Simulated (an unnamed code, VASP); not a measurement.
## Si2Mo: VASP beside the unnamed code

File INCAR:

```
ALGO     = Normal         # electronic algorithm
EDIFF    = 1E-7           # SCF threshold, eV
ENCUT    = 520            # plane-wave cutoff, eV
GGA      = PE             # functional
ISIF     = 2              # what is computed and relaxed
ISMEAR   = -1             # smearing method
LASPH    = T              # aspherical terms in the spheres
LCHARG   = F              # write CHGCAR
LREAL    = F              # projectors in reciprocal space
LWAVE    = F              # write WAVECAR
NBANDS   = 18             # bands
NELM     = 100            # most SCF steps
PREC     = Accurate       # precision mode
SIGMA    = 0.03           # smearing width, eV
```

KPOINTS

```
k-points
0
Gamma
  12 12 16
```

Contents of POSCAR:

```
Si2Mo
1.0
   -1.6553050000      1.5766950000      3.9305000000
    1.5766950000     -1.6553050000      3.9305000000
    1.6233050000      1.6233050000     -3.9625000000
Si Mo
2 1
Direct
    0.3330000000      0.3330000000      0.0000000000
    0.6670000000      0.6670000000      0.0000000000
    0.0000000000      0.0000000000      0.0000000000
```

Input for the unnamed code:

```yaml
crystal:
  lattice:
    - [-1.655305, 1.576695, 3.9305]
    - [1.576695, -1.655305, 3.9305]
    - [1.623305, 1.623305, -3.9625]
  atoms:
    - { symbol: Si, position: [0.333, 0.333, 0.0] }
    - { symbol: Si, position: [0.667, 0.667, 0.0] }
    - { symbol: Mo, position: [0.0, 0.0, 0.0] }
kpoints:
  mp_grid: { grid: [12, 12, 16] }
  band_path:
    path:
      - [0.0, 0.0, 0.0]
      - [-0.5, -0.5, 0.5]
      - [-0.9257893145, -0.0742106855, 0.5]
      - [-0.0742106855, 0.0742106855, -0.5]
      - [0.0, 0.0, -0.5]
      - [0.0, 0.0, 0.0]
      - [-0.5, 0.5, 0.0]
      - [-0.5, 0.0, 0.0]
      - [0.0, 0.0, 0.0]
    npoints: 5
scf:
  occupations: { method: fermi_dirac, width: 0.03 }
hamiltonian:
  xc: pbe
  pseudopotentials: { kind: all_electron, lapw: { basis_error: 0.001 } }
output:
  forces: true
  stress: true
  eigenvalues: true
```

Change from the starting cell: equal xy, yz and zx shear strains of -2 %.

Alike in both runs: task single point; functional PBE; k mesh 12 × 12 × 16; occupations fermi-dirac, width 0.03 eV; no spin polarisation.

|  | VASP | unnamed code |
| --- | --- | --- |
| version | VASP 6.6.1 | unnamed code |
| potentials or method | VASP PAW PBE potentials, release 64 (Si, Mo_sv), cutoff 520 eV | all-electron LAPW, scalar-relativistic |

```csv
,VASP,unnamed code,unnamed code less VASP
pressure (GPa),2.7,2.6,-0.13
"traceless stress, the component that is largest in VASP (GPa)",4.22,4.22,+0.001
rms of the force components (eV/Å),0.131,0.133,+0.0019
```

Atom by atom the forces differ by 0.002 eV/Å (rms over components). The unnamed code ran all-electron here, and VASP with PAW potentials.

Run times:

- unnamed code: 184 s of wall time on 1 thread of an Arm Neoverse V1, started by `dft run input.yaml --threads 1 --pin off --max-ram 6144MiB --backend cpu --events-out ev --progress --plain --runs-dir out`.

Each run was timed once on a shared host, so it is rough. A run may also have computed things that aren't shown. The unnamed code was a development build.
